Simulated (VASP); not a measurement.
Wanted: the native input for a VASP 6.6.1 run.

```
Task                   : single point
Functional             : PBE
Potentials or basis    : VASP PAW PBE potentials, release 64 (Ti_sv, Se)
Cutoff                 : 500 eV
k mesh                 : 6 × 6 × 6
Occupations            : gaussian, width 0.2 eV
Spin                   : no spin polarisation
Dipole correction      : no
Further INCAR settings : ALGO = Normal; EDIFF = 1e-06; NBANDS = 52
```

The structure of Ti3Se lies in POSCAR:

```
Ti3Se
1.0
   -3.1739658692      0.0000000000     -3.1739658692
   -3.1739658692     -3.1739658692      0.0000000000
   -6.3479317384      3.1739658692      3.1739658692
Ti Se
6 2
Direct
    0.6250000000      0.6250000000      0.1250000000
    0.1250000000      0.1250000000      0.6250000000
    0.8750000000      0.8750000000      0.3750000000
    0.3750000000      0.3750000000      0.8750000000
    0.2500000000      0.2500000000      0.2500000000
    0.7500000000      0.7500000000      0.7500000000
    0.0000000000      0.0000000000      0.0000000000
    0.5000000000      0.5000000000      0.5000000000
```

The input as run:

INCAR

```
SYSTEM = Ti3Se
PREC     = Accurate       ! precision mode
ENCUT    = 500            ! plane-wave cutoff, eV
EDIFF    = 1E-6           ! SCF threshold, eV
ISMEAR   = 0              ! smearing method
SIGMA    = 0.2            ! smearing width, eV
LREAL    = .FALSE.        ! projectors in reciprocal space
LASPH    = .TRUE.         ! aspherical terms in the spheres
NELM     = 120            ! most SCF steps
ALGO     = Normal         ! electronic algorithm
ISIF     = 2              ! what is computed and relaxed
LWAVE    = .FALSE.        ! write WAVECAR
LCHARG   = .FALSE.        ! write CHGCAR
GGA      = PE             ! functional
NBANDS   = 52             ! bands
GGA_COMPAT= .FALSE.
```

KPOINTS

```
Automatic mesh
0
G
  6 6 6
  0 0 0
```

Potentials or basis: VASP PAW PBE potentials, release 64 (Ti_sv, Se).

Launch:

```console
$ cat potpaw_PBE.64/Ti_sv/POTCAR potpaw_PBE.64/Se/POTCAR > POTCAR
$ mpirun -np 1 vasp_std > vasp.out
```

Results of the run:

```
Pressure               : 0.3 GPa
Band gap on the k mesh : zero (bands 42 and 43 overlap by 0.38 eV)
```

Wall time 4.5 min on 1 thread of Intel(R) Xeon(R) Platinum 8259CL CPU @ 2.50GHz (Skylake/Cascade Lake), with other jobs on the host, peak memory 0.34 GiB.
